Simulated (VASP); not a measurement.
# SnS2 in VASP: further runs

SnS2 is run at these levels: PBE+D3(BJ); tasks: single point.

Everything below comes from runs of VASP 6.6.1. Logs are shortened: lines on timing, memory, paths and dates and some standing lists are left out, and cuts for length are marked.

### Step 1. The cell of the first run

The cell holds a slab with vacuum, 3 atoms: a = 3.518 Å, b = 3.518 Å, c = 31.916 Å, α = 90.00°, β = 90.00°, γ = 120.00°.

### Step 2. Single point, PBE+D3(BJ)

INCAR reads:

```
PREC     = Accurate       # precision mode
ENCUT    = 400            # plane-wave cutoff, eV
EDIFF    = 1E-6           # SCF threshold, eV
ISMEAR   = 0              # smearing method
SIGMA    = 0.02           # smearing width, eV
LREAL    = F              # projectors in reciprocal space
LASPH    = T              # aspherical terms in the spheres
NELM     = 120            # most SCF steps
ALGO     = Normal         # electronic algorithm
ISIF     = 2              # what is computed and relaxed
LWAVE    = F              # write WAVECAR
LCHARG   = T              # write CHGCAR
LDIPOL   = T            
IDIPOL   = 3            
DIPOL    = 0.5 0.5 0.500
GGA      = PE             # functional
IVDW     = 12             # dispersion correction
LELF     = T              # ELF
LVHAR    = T            
LVACPOTAV= T            
NBANDS   = 20             # bands
GGA_COMPAT= F            
NELMDL   = -8
```

KPOINTS reads:

```
Automatic mesh
0
Gamma
  9 9 1
```

POSCAR reads:

```
SnS2
1.0
    3.5180000000      0.0000000000      0.0000000000
   -1.7590000000      3.0466773705      0.0000000000
    0.0000000000      0.0000000000     31.9155374534
S Sn
2 1
Direct
    0.0000000000      0.0000000000      0.4498820350
    0.6666666667      0.3333333333      0.5501466790
    0.3333333333      0.6666666667      0.5000147314
```

Potentials or basis: VASP PAW PBE potentials, release 64 (S, Sn_d).

The run is started by

```bash
cat potpaw_PBE.64/S/POTCAR potpaw_PBE.64/Sn_d/POTCAR > POTCAR
mpirun -np 1 vasp_std > vasp.out
```

OUTCAR:

```text
PREC = Accurate
   ENCUT = 400
   EDIFF = 1E-6
   ISMEAR = 0
   LREAL = F
   LASPH = T
   NELM = 120
   ISIF = 2
   GGA = PE
   IVDW = 12
   NELMDL = -8
 IVDW          = 12

 ion  position               nearest neighbor table
   1  0.000  0.000  0.450-   3 2.59   3 2.59   3 2.59
   2  0.667  0.333  0.550-   3 2.59   3 2.59   3 2.59
   3  0.333  0.667  0.500-   2 2.59   2 2.59   2 2.59   1 2.59   1 2.59   1 2.59

  LATTYP: Found a hexagonal cell.
 ALAT       =     3.5180000000
 C/A-ratio  =     9.0720686337

  Lattice vectors:

 A1 = (   3.5180000000,   0.0000000000,   0.0000000000)
 A2 = (  -1.7590000000,   3.0466773705,   0.0000000000)
 A3 = (   0.0000000000,   0.0000000000,  31.9155374534)

Analysis of symmetry for initial positions (statically):
=====================================================================
 Subroutine PRICEL returns:
 Original cell was already a primitive cell.

 Routine SETGRP: Setting up the symmetry group for a
 hexagonal supercell.

 Subroutine GETGRP returns: Found 12 space group operations
 (whereof  6 operations were pure point group operations)
 out of a pool of 24 trial point group operations.

The static configuration has the point symmetry C_3v.
 The point group associated with its full space group is D_3d.

Analysis of symmetry for dynamics (positions and initial velocities):
=====================================================================
 Subroutine PRICEL returns:
 Original cell was already a primitive cell.

 Routine SETGRP: Setting up the symmetry group for a
 hexagonal supercell.

 Subroutine GETGRP returns: Found 12 space group operations
 (whereof  6 operations were pure point group operations)
 out of a pool of 24 trial point group operations.

The dynamic configuration has the point symmetry C_3v.
 The point group associated with its full space group is D_3d.

 Subroutine INISYM returns: Found 12 space group operations
 (whereof  6 operations are pure point group operations),
 and found     1 'primitive' translations

----------------------------------------------------------------------------------------

                                     Primitive cell

  volume of cell :     342.0775

  direct lattice vectors                    reciprocal lattice vectors
     3.518000000  0.000000000  0.000000000     0.284252416  0.164113209  0.000000000
    -1.759000000  3.046677370  0.000000000     0.000000000  0.328226418  0.000000000
     0.000000000  0.000000000 31.915537453     0.000000000  0.000000000  0.031332701

  length of vectors
     3.518000000  3.518000000 31.915537453     0.328226418  0.328226418  0.031332701

  position of ions in fractional coordinates (direct lattice)
     0.000000000  0.000000000  0.449882035
     0.666666667  0.333333333  0.550146679
     0.333333333  0.666666667  0.500014731

  ion indices of the primitive-cell ions
   primitive index   ion index
                 1           1
                 2           2
                 3           3

----------------------------------------------------------------------------------------

 KPOINTS: Automatic mesh

Automatic generation of k-mesh.
 Grid dimensions read from file:
 generate k-points for:    9    9    1

 Generating k-lattice:

  Cartesian coordinates                     Fractional coordinates (reciprocal lattice)
     0.031583602  0.018234801  0.000000000     0.111111111  0.000000000  0.000000000
     0.000000000  0.036469602  0.000000000     0.000000000  0.111111111  0.000000000
     0.000000000  0.000000000  0.031332701     0.000000000  0.000000000  1.000000000

  Length of vectors
     0.036469602  0.036469602  0.031332701

  Shift w.r.t. Gamma in fractional coordinates (k-lattice)
     0.000000000  0.000000000  0.000000000

 Subroutine IBZKPT returns following result:
 ===========================================

 Found     12 irreducible k-points:

 Following reciprocal coordinates:
            Coordinates               Weight
  0.000000  0.000000  0.000000      1.000000
  0.111111  0.000000  0.000000      6.000000
  0.222222  0.000000  0.000000      6.000000
  0.333333 -0.000000  0.000000      6.000000
  0.444444  0.000000  0.000000      6.000000
  0.111111  0.111111  0.000000      6.000000
  0.222222  0.111111  0.000000     12.000000
  0.333333  0.111111  0.000000     12.000000
  0.444444  0.111111  0.000000      6.000000
  0.222222  0.222222  0.000000      6.000000
  0.333333  0.222222  0.000000     12.000000
  0.333333  0.333333  0.000000      2.000000
   k-points           NKPTS =     12   k-points in BZ     NKDIM =     12   number of bands    NBANDS=     20
   number of dos      NEDOS =    301   number of ions     NIONS =      3
   total plane-waves  NPLWV = 120960
   dimension x,y,z NGX =    24 NGY =   24 NGZ =  210
   dimension x,y,z NGXF=    48 NGYF=   48 NGZF=  420
   ions per type =               2   1
   NGX,Y,Z   is equivalent  to a cutoff of  11.34, 11.34, 10.94 a.u.
   NGXF,Y,Z  is equivalent  to a cutoff of  22.68, 22.68, 21.88 a.u.
 SYSTEM =  unknown system
   PREC   = accura    normal or accurate (medium, high low for compatibility)
   ISTART =      0    job   : 0-new  1-cont  2-samecut
   ICHARG =      2    charge: 1-file 2-atom 10-const
   ISPIN  =      1    spin polarized calculation?
   LNONCOLLINEAR =      F non collinear calculations
   LSORBIT =      F    spin-orbit coupling
   LASPH  =      T    aspherical Exc in radial PAW
   ENCUT  =  400.0 eV  29.40 Ry    5.42 a.u.   5.74  5.74 52.05*2*pi/ulx,y,z
   NELM   =    120;   NELMIN=  2; NELMDL= -8     # of ELM steps
   EDIFF  = 0.1E-05   stopping-criterion for ELM
   LREAL  =      F    real-space projection
   EDIFFG = 0.1E-04   stopping-criterion for IOM
   NSW    =      0    number of steps for IOM
   IBRION =     -1    ionic relax: 0-MD 1-quasi-New 2-CG
   NFREE  =      0    steps in history (QN), initial steepest desc. (CG)
   ISIF   =      2    stress and relaxation
   ISYM   =      2    0-nonsym 1-usesym 2-fastsym
   POTIM  = 0.5000    time-step for ionic-motion
   TEBEG  =    0.0;   TEEND  =   0.0 temperature during run
   PSTRESS=    0.0 pullay stress
   NELECT =      26.0000    total number of electrons
   NUPDOWN=      -1.0000    fix difference up-down
   EMIN   =  10.00;   EMAX   =-10.00  energy-range for DOS
   EFERMI =   0.00;   METHOD = LEGACY
   ISMEAR =     0;   SIGMA  =   0.02  broadening in eV -4-tet -1-fermi 0-gaus
   EFERMI_NEDOS =   21; number of points for ismear=-14 and -15
   IALGO  =     38    algorithm
   IMIX   =      4    mixing-type and parameters
     AMIX     =   0.40;   BMIX     =  1.00
     AMIX_MAG =   1.60;   BMIX_MAG =  1.00
  volume/ion in A,a.u.               =     114.03       769.48
  Fermi-wavevector in a.u.,A,eV,Ry     =   0.693465  1.310459  6.542953  0.480894
  Thomas-Fermi vector in A             =   1.775686
   LORBIT       =      0    0 simple, 1 ext, 2 COOP (PROOUT), +10 PAW based schemes
   GGA     = PE    functional components
   LHFCALC =     F    Hartree Fock is set to
   AEXX    =    0.0000 exact exchange contribution
   IVDW    =    12    specifies the selected vdW correction
   LEPSILON=     F    determine dielectric tensor
   LRPA    =     F    only Hartree local field effects (RPA)
 non-spin polarized calculation
 Gauss-broadening in eV      SIGMA  =   0.02
  energy-cutoff  :      400.00
  volume of cell :      342.08
 maximum number of plane-waves:      6236
 NGX is ok and might be reduce to    24
   NGX = 11   NGY = 11   NGZ =105

 dipolmoment           0.000000      0.000000     -0.000000 electrons x Angstroem

 number of electron      26.0000025 magnetization

 dipolmoment           0.000000      0.000000      0.000162 electrons x Angstroem

 Free energy of the ion-electron system (eV)
  ---------------------------------------------------
  ext. energy  EPLUGINS =         0.00000000
  ---------------------------------------------------
  free energy    TOTEN  =       -12.99447139 eV

  energy without entropy =      -12.99447139  energy(sigma->0) =      -12.99447139

 E-fermi :  -3.8953     XC(G=0):  -2.2202

 val. band max:       -4.0094900896   @ k =   0.1111   0.0000   0.0000
 cond. band min:      -2.7859518545   @ k =   0.4444   0.0000   0.0000
 fundamental gap:      1.2235382351
 Fermi energy:        -3.8952867311

 k-point     1 :       0.0000    0.0000    0.0000
  band No.  band energies     occupation
      1     -25.1625      2.00000
      2     -25.1625      2.00000
      3     -25.0858      2.00000
      4     -25.0536      2.00000
      5     -25.0536      2.00000
      6     -17.9475      2.00000
[... 12 lines left out ...]
     19       1.9109      0.00000
     20       2.2688      0.00000

 k-point     2 :       0.1111    0.0000    0.0000
  band No.  band energies     occupation
      1     -25.1686      2.00000
      2     -25.1507      2.00000
      3     -25.0784      2.00000
      4     -25.0632      2.00000
      5     -25.0551      2.00000
      6     -17.7963      2.00000
[... 12 lines left out ...]
     19       2.2588      0.00000
     20       2.5108      0.00000

 k-point     3 :       0.2222    0.0000    0.0000
  band No.  band energies     occupation
      1     -25.1879      2.00000
      2     -25.1218      2.00000
      3     -25.0864      2.00000
      4     -25.0574      2.00000
      5     -25.0568      2.00000
      6     -17.3585      2.00000
[... 12 lines left out ...]
     19       2.8544      0.00000
     20       3.0675      0.00000

 k-point     4 :       0.3333   -0.0000    0.0000
  band No.  band energies     occupation
      1     -25.2143      2.00000
      2     -25.1082      2.00000
      3     -25.0957      2.00000
      4     -25.0530      2.00000
      5     -25.0318      2.00000
      6     -16.7024      2.00000
[... 12 lines left out ...]
     19       3.3767      0.00000
     20       3.7700      0.00000

 k-point     5 :       0.4444    0.0000    0.0000
  band No.  band energies     occupation
      1     -25.2333      2.00000
      2     -25.1208      2.00000
      3     -25.0881      2.00000
      4     -25.0404      2.00000
      5     -25.0154      2.00000
      6     -16.0441      2.00000
[... 12 lines left out ...]
     19       4.4797      0.00000
     20       5.0098      0.00000

 k-point     6 :       0.1111    0.1111    0.0000
  band No.  band energies     occupation
      1     -25.1777      2.00000
      2     -25.1350      2.00000
      3     -25.0780      2.00000
      4     -25.0651      2.00000
      5     -25.0563      2.00000
      6     -17.5012      2.00000
[... 12 lines left out ...]
     19       2.6475      0.00000
     20       2.9106      0.00000

 k-point     7 :       0.2222    0.1111    0.0000
  band No.  band energies     occupation
      1     -25.1954      2.00000
      2     -25.1140      2.00000
      3     -25.0967      2.00000
      4     -25.0624      2.00000
      5     -25.0372      2.00000
      6     -16.9485      2.00000
[... 12 lines left out ...]
     19       3.2232      0.00000
     20       3.4278      0.00000

 k-point     8 :       0.3333    0.1111    0.0000
  band No.  band energies     occupation
      1     -25.2152      2.00000
      2     -25.1117      2.00000
      3     -25.1000      2.00000
      4     -25.0536      2.00000
      5     -25.0193      2.00000
      6     -16.2605      2.00000
[... 12 lines left out ...]
     19       4.0696      0.00000
     20       4.4990      0.00000

 k-point     9 :       0.4444    0.1111    0.0000
  band No.  band energies     occupation
      1     -25.2238      2.00000
      2     -25.1167      2.00000
      3     -25.0983      2.00000
      4     -25.0447      2.00000
      5     -25.0140      2.00000
      6     -15.8280      2.00000
[... 12 lines left out ...]
     19       5.1244      0.00000
     20       5.4272      0.00000

 k-point    10 :       0.2222    0.2222    0.0000
  band No.  band energies     occupation
      1     -25.1952      2.00000
      2     -25.1179      2.00000
      3     -25.1007      2.00000
      4     -25.0669      2.00000
      5     -25.0202      2.00000
      6     -16.3455      2.00000
[... 12 lines left out ...]
     19       3.9798      0.00000
     20       4.3394      0.00000

 k-point    11 :       0.3333    0.2222    0.0000
  band No.  band energies     occupation
      1     -25.1937      2.00000
      2     -25.1248      2.00000
      3     -25.1006      2.00000
      4     -25.0627      2.00000
      5     -25.0160      2.00000
      6     -15.7522      2.00000
[... 12 lines left out ...]
     19       5.0108      0.00000
     20       5.2599      0.00000

 k-point    12 :       0.3333    0.3333    0.0000
  band No.  band energies     occupation
      1     -25.1594      2.00000
      2     -25.1594      2.00000
      3     -25.0804      2.00000
      4     -25.0804      2.00000
      5     -25.0177      2.00000
      6     -15.3862      2.00000
[... 12 lines left out ...]
     19       5.4544      0.00000
     20       5.4579      0.00000

------------------------ aborting loop because EDIFF is reached ----------------------------------------

 vacuum level on the upper side and lower side of the slab       (xc-potential included)        -0.139        -0.141

 Edisp (eV)   -0.74015

 E8    (eV) :    -0.3243

  FORCE on cell =-STRESS in cart. coord.  units (eV):
  Direction    XX          YY          ZZ          XY          YZ          ZX
  --------------------------------------------------------------------------------------
  -------------------------------------------------------------------------------------
  Total       2.04630     2.04630    -2.52903    -0.00000     0.00000     0.00000
  in kB       9.58419     9.58419   -11.84512    -0.00000     0.00000     0.00000
  external pressure =        2.44 kB  Pullay stress =        0.00 kB

 VOLUME and BASIS-vectors are now :
 -----------------------------------------------------------------------------
  energy-cutoff  :      400.00
  volume of cell :      342.08
      direct lattice vectors                 reciprocal lattice vectors
     3.518000000  0.000000000  0.000000000     0.284252416  0.164113209  0.000000000
    -1.759000000  3.046677370  0.000000000     0.000000000  0.328226418  0.000000000
     0.000000000  0.000000000 31.915537453     0.000000000  0.000000000  0.031332701

 POSITION                                       TOTAL-FORCE (eV/Angst)
 -----------------------------------------------------------------------------------
      0.00000      0.00000     14.35823        -0.000000      0.000000      0.782138
      1.75900      1.01556     17.55823         0.000000     -0.000000     -0.782138
     -0.00000      2.03112     15.95824         0.000000      0.000000     -0.000000
 -----------------------------------------------------------------------------------
    total drift:                               -0.000000      0.000000      0.022900

  FREE ENERGIE OF THE ION-ELECTRON SYSTEM (eV)
  ---------------------------------------------------
  free  energy   TOTEN  =       -13.7346192684 eV

  energy  without entropy=      -13.7346192684  energy(sigma->0) =      -13.73461927

 vacuum level on the upper side and lower side of the slab         2.202         2.200
```

It took 93 s on 1 thread of AMD EPYC 9R45 (Zen 5), shared host; peak memory 0.31 GiB.

Results:

| Quantity | Value |
| --- | --- |
| Free energy | -13.7346 eV |
| Largest force | 0.782 eV/Å |
| Band gap on the k mesh | 1.22 eV, indirect (least direct gap 1.68 eV) |
| Dispersion energy per atom | -0.247 eV |
| Ionisation potential of the upper face | 6.21 eV |

Forces on the atoms (eV/Å):
```
S    0.000  0.000  0.782
S    0.000  0.000 -0.782
Sn   0.000  0.000  0.000
```

Caveat: spin-orbit coupling is left out, which moves the levels of the heavy elements.

### Step 3. Single point, PBE+D3(BJ)

INCAR reads:

```
SYSTEM = SnS2
ALGO = Normal
DIPOL = 0.5 0.5 0.500
EDIFF = 1E-6
ENCUT = 400
GGA = PE
GGA_COMPAT = .FALSE.
IDIPOL = 3
ISIF = 2
ISMEAR = 0
IVDW = 12
LASPH = .TRUE.
LCHARG = .FALSE.
LDIPOL = .TRUE.
LREAL = .FALSE.
LWAVE = .FALSE.
NBANDS = 20
NELM = 120
NELMDL = -8
PREC = Accurate
SIGMA = 0.02
```

KPOINTS reads:

```
k-points
0
G
  9 9 1
  0 0 0
```

POSCAR reads:

```
SnS2
1.0
    3.5180000000      0.0000000000      0.0000000000
   -1.7590000000      3.0466773705      0.0000000000
    0.0000000000      0.0000000000     31.9155374534
S Sn
2 1
Direct
    0.0000000000      0.0000000000      0.4559292463
    0.6666666667      0.3333333333      0.5440994676
    0.3333333333      0.6666666667      0.5000146862
```

Potentials or basis: VASP PAW PBE potentials, release 64 (S, Sn_d).

The run is started by

```bash
cat potpaw_PBE.64/S/POTCAR potpaw_PBE.64/Sn_d/POTCAR > POTCAR
mpirun -np 1 vasp_std > vasp.out
```

OUTCAR:

```text
SYSTEM = SnS2
   EDIFF = 1E-6
   ENCUT = 400
   GGA = PE
   ISIF = 2
   ISMEAR = 0
   IVDW = 12
   LASPH = .TRUE.
   LREAL = .FALSE.
   NELM = 120
   NELMDL = -8
   PREC = Accurate
 IVDW          = 12

 ion  position               nearest neighbor table
   1  0.000  0.000  0.456-   3 2.47   3 2.47   3 2.47
   2  0.667  0.333  0.544-   3 2.47   3 2.47   3 2.47
   3  0.333  0.667  0.500-   2 2.47   2 2.47   2 2.47   1 2.47   1 2.47   1 2.47

  LATTYP: Found a hexagonal cell.
 ALAT       =     3.5180000000
[... 468 lines left out ...]

  FORCE on cell =-STRESS in cart. coord.  units (eV):
  Direction    XX          YY          ZZ          XY          YZ          ZX
  --------------------------------------------------------------------------------------
  -------------------------------------------------------------------------------------
  Total       5.31940     5.31940     4.84359     0.00000     0.00000     0.00000
  in kB      24.91430    24.91430    22.68575     0.00000     0.00000     0.00000
  external pressure =       24.17 kB  Pullay stress =        0.00 kB

 VOLUME and BASIS-vectors are now :
 -----------------------------------------------------------------------------
  energy-cutoff  :      400.00
  volume of cell :      342.08
      direct lattice vectors                 reciprocal lattice vectors
     3.518000000  0.000000000  0.000000000     0.284252416  0.164113209  0.000000000
    -1.759000000  3.046677370  0.000000000     0.000000000  0.328226418  0.000000000
     0.000000000  0.000000000 31.915537453     0.000000000  0.000000000  0.031332701

 POSITION                                       TOTAL-FORCE (eV/Angst)
 -----------------------------------------------------------------------------------
      0.00000      0.00000     14.55123        -0.000000     -0.000000     -1.731622
      1.75900      1.01556     17.36523         0.000000      0.000000      1.731622
     -0.00000      2.03112     15.95824         0.000000     -0.000000     -0.000000
 -----------------------------------------------------------------------------------
    total drift:                               -0.000000     -0.000000      0.021266

  FREE ENERGIE OF THE ION-ELECTRON SYSTEM (eV)
  ---------------------------------------------------
  free  energy   TOTEN  =       -13.5756236414 eV

  energy  without entropy=      -13.5756236414  energy(sigma->0) =      -13.57562364

 vacuum level on the upper side and lower side of the slab         2.208         2.205
```

It took 92 s on 1 thread of AMD EPYC 9R45 (Zen 5), shared host; peak memory 0.31 GiB.

What came out:

| Property | Result |
| --- | --- |
| Free energy | -13.5756 eV |
| Largest force | 1.732 eV/Å |
| Band gap on the k mesh | 1.95 eV, indirect (least direct gap 2.22 eV) |
| Dispersion energy per atom | -0.257 eV |

Forces on the atoms (eV/Å):
```
S    0.000  0.000 -1.732
S    0.000  0.000  1.732
Sn   0.000  0.000  0.000
```

Caveat: spin-orbit coupling is left out, which moves the levels of the heavy elements.

[end of part 1 of 2]
